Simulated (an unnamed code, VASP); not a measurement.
## One calculation of Si3WC2, two programs

Contents of INCAR:

```
PREC = Accurate
ENCUT = 600
EDIFF = 1E-6
ISMEAR = 0
SIGMA = 0.1
LREAL = F
LASPH = T
NELM = 80
ALGO = Normal
ISIF = 3
LWAVE = F
LCHARG = F
GGA = PE
IBRION = 2
NSW = 90
EDIFFG = -0.04
```

Contents of KPOINTS:

```
Automatic mesh
0
Gamma
  6 6 4
```

Contents of POSCAR:

```
Si3WC2
1.0
    4.6785466400      0.0000000000      0.0000000000
   -2.3392733200      4.0517402400      0.0000000000
    0.0000000000      0.0000000000      5.7468291000
Si W C
3 1 2
Direct
    0.5000000000      0.0000000000      0.0000000000
    0.0000000000      0.5000000000      0.0000000000
    0.5000000000      0.5000000000      0.0000000000
    0.0000000000      0.0000000000      0.0000000000
    0.3333333300      0.6666666700      0.0000000000
    0.6666666700      0.3333333300      0.0000000000
```

Input for the unnamed code:

```yaml
crystal:
  lattice:
    - [4.67854664, 0.0, 0.0]
    - [-2.33927332, 4.05174024, 0.0]
    - [0.0, 0.0, 5.7468291]
  atoms:
    - { symbol: Si, position: [0.5, 0.0, 0.0] }
    - { symbol: Si, position: [0.0, 0.5, 0.0] }
    - { symbol: Si, position: [0.5, 0.5, 0.0] }
    - { symbol: W, position: [0.0, 0.0, 0.0] }
    - { symbol: C, position: [0.33333333, 0.66666667, 0.0] }
    - { symbol: C, position: [0.66666667, 0.33333333, 0.0] }
basis:
  ecutwfc: 420
kpoints:
  mp_grid: { grid: [6, 6, 4] }
hamiltonian:
  xc: pbe
scf:
  occupations: { method: gaussian, width: 0.1 }
  lower_state_search: "off"
output:
  forces: true
  stress: true
  eigenvalues: true
relax:
  adjacent_minimum: "off"
  f_tol: 0.04
  max_steps: 70
  cell: { stress_tol: 0.4 }
```

Alike in both runs: task relaxation of cell and atoms; functional PBE; k mesh 6 × 6 × 4; occupations gaussian, width 0.1 eV; no spin polarisation.

|  | VASP | unnamed code |
| --- | --- | --- |
| version | VASP 6.6.1 | unnamed code |
| potentials or method | VASP PAW PBE potentials, release 64 (Si, W_sv, C), cutoff 600 eV | scalar-relativistic, plane waves, PAW |
| valence electrons in the cell | 34 | 34 |

VASP gave:

- gap on the k mesh at the Fermi level, each at its own relaxed structure (eV): none
- relaxed volume (Å³/atom): 14.25
- relaxed length of the cell vector where the two differ most in proportion (Å): 6.228

What did the unnamed code give for the same quantities?

gap on the k mesh at the Fermi level, each at its own relaxed structure (eV): none; relaxed volume (Å³/atom): 14.34; relaxed length of the cell vector where the two differ most in proportion (Å): 6.245.

A gap of «none» marks a metal or a gap that the smearing closes.

Neither program's run includes spin-orbit coupling. Noted on VASP's run: the volume moved by over 15 %.

How long it took:

|  | unnamed code | VASP |
| --- | --- | --- |
| wall time | 211 s | not given |
| run on | 1 thread | 1 core |
| processor | Intel Xeon at 2.5 GHz (Skylake/Cascade Lake) | Intel Xeon Platinum 8259CL (Skylake/Cascade Lake) |
| launch command | `dft run input.yaml --threads 1 --pin off --max-ram 2560MiB --backend cpu --events-out ev --progress --plain --runs-dir out` | `mpirun -np 1 vasp_std > vasp.out` |

Each run was timed once on a host shared with other jobs, which can slow it. The unnamed code's time covers its whole relaxation, of 23 steps. The unnamed code was a development build. These times show the scale of the cost.
